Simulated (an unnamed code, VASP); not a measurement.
**TaGe3Ru: VASP beside the unnamed code**

```
Ta Ge Ru
1.0
     5.36043    0.00000    0.00000
    -2.68021    4.64226    0.00000
     0.00000    0.00000    4.77857
Ta Ge Ru
1 3 1
Direct
  0.00000 0.00000 0.50000
  0.50000 0.00000 0.00000
  0.00000 0.50000 0.00000
  0.50000 0.50000 0.00000
  0.00000 0.00000 0.00000
```

Alike in both runs: task relaxation of cell and atoms; functional PBE; k mesh 12 × 12 × 8; occupations gaussian, width 0.1 eV; no spin polarisation.

|  | VASP | unnamed code |
| --- | --- | --- |
| version | VASP 6.6.1 | unnamed code |
| potentials or method | VASP PAW PBE potentials, release 64 (Ta_pv, Ge_d, Ru_pv) | scalar-relativistic, plane waves, PAW |
| plane-wave cutoff (eV) | 500 | 420 |
| valence electrons in the cell | 67 | 71 |

VASP gave:

```
gap on the k mesh at the Fermi level, each at its own relaxed structure (eV)  : none
relaxed volume (Å³/atom)                                                      : 23.94
relaxed length of the cell vector where the two differ most in proportion (Å) : 4.741
```

Which values does the unnamed code return?

gap on the k mesh at the Fermi level, each at its own relaxed structure (eV): none; relaxed volume (Å³/atom): 23.92; relaxed length of the cell vector where the two differ most in proportion (Å): 4.731.

A gap of «none» marks a metal or a gap that the smearing closes. VASP's potentials hold 67 valence electrons a cell and the unnamed code's 71, so a difference there can come from the potentials and not from the codes.

Spin-orbit coupling is off throughout.

Time and hardware:

|  | VASP | unnamed code |
| --- | --- | --- |
| wall time | not given | 166 s |
| run on | 1 core | 1 thread |
| processor | virtual AMD Turin | Arm Neoverse V1 |
| launch command | `mpirun -np 1 vasp_std > vasp.out` | `dft run input.yaml --threads 1 --pin off --max-ram 2560MiB --backend cpu --events-out ev --progress --plain --runs-dir out` |

Each time is that of a single run on a shared host, so it is rough. The unnamed code's time covers its whole relaxation, of 5 steps. The unnamed code was a development build.
